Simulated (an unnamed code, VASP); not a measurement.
**BeAl6 in VASP and in the unnamed code**

Contents of INCAR:

```
SYSTEM = BeAl6
PREC = Accurate ; ENCUT = 600
EDIFF = 1E-7 ; ISMEAR = 0
SIGMA = 0.1 ; LREAL = .False.
LASPH = .True. ; NELM = 60
ALGO = Fast ; ISIF = 3
LWAVE = .False. ; LCHARG = .False.
GGA = PE ; IBRION = 2
NSW = 100 ; EDIFFG = -0.01
```

The input KPOINTS:

```
Automatic mesh
0
Gamma
  8 8 10
  0 0 0
```

Contents of POSCAR:

```
BeAl6
1.0
    2.8249420002     -5.6063046667      0.0000000000
    2.8249420002      5.6063046667      0.0000000000
    0.0000000000      0.0000000000      3.7530886959
Be Al
1 6
Direct
    0.5000000000      0.5000000000      0.5000000000
    0.8700962550      0.6385270307      0.0000000000
    0.1299037450      0.3614729693      0.0000000000
    0.6385270307      0.8700962550      0.0000000000
    0.3614729693      0.1299037450      0.0000000000
    0.7415778235      0.2584221765      0.5000000000
    0.2584221765      0.7415778235      0.5000000000
```

Input for the unnamed code:

```yaml
crystal:
  lattice:
    - [2.8249420002, -5.6063046667, 0.0]
    - [2.8249420002, 5.6063046667, 0.0]
    - [0.0, 0.0, 3.7530886959]
  atoms:
    - { symbol: Be, position: [0.5, 0.5, 0.5] }
    - { symbol: Al, position: [0.870096255, 0.6385270307, 0.0] }
    - { symbol: Al, position: [0.129903745, 0.3614729693, 0.0] }
    - { symbol: Al, position: [0.6385270307, 0.870096255, 0.0] }
    - { symbol: Al, position: [0.3614729693, 0.129903745, 0.0] }
    - { symbol: Al, position: [0.7415778235, 0.2584221765, 0.5] }
    - { symbol: Al, position: [0.2584221765, 0.7415778235, 0.5] }
basis:
  ecutwfc: 420
kpoints:
  mp_grid: { grid: [8, 8, 10] }
hamiltonian:
  xc: pbe
scf:
  occupations: { method: gaussian, width: 0.1 }
output:
  forces: true
  stress: true
  eigenvalues: true
relax:
  adjacent_minimum: "off"
  f_tol: 0.01
  max_steps: 80
  cell: { stress_tol: 0.05 }
```

Alike in both runs: task relaxation of cell and atoms; functional PBE; k mesh 8 × 8 × 10; occupations gaussian, width 0.1 eV; no spin polarisation.

|  | VASP | unnamed code |
| --- | --- | --- |
| version | VASP 6.6.1 | unnamed code |
| potentials or method | VASP PAW PBE potentials, release 64 (Be, Al) | scalar-relativistic, plane waves, PAW |
| plane-wave cutoff (eV) | 600 | 420 |
| valence electrons in the cell | 20 | 20 |

```csv
,VASP,unnamed code,unnamed code less VASP
"gap on the k mesh at the Fermi level, each at its own relaxed structure (eV)",none,none,-
relaxed volume (Å³/atom),16.94,16.94,+0.005
relaxed length of the cell vector where the two differ most in proportion (Å),3.750,3.751,+0.0010
```

A gap of «none» marks a metal or a gap that the smearing closes.

Run times:

- unnamed code: 38 s of wall time on 1 thread of an Intel Xeon Platinum 8581C (Emerald Rapids), started by `dft run input.yaml --threads 1 --pin off --max-ram 2560MiB --backend cpu --events-out ev --progress --plain --runs-dir out`.

Each run was timed once on a shared host, so it is rough. The unnamed code's time covers its whole relaxation, of 4 steps. The unnamed code was a development build. These times show the scale of the cost.
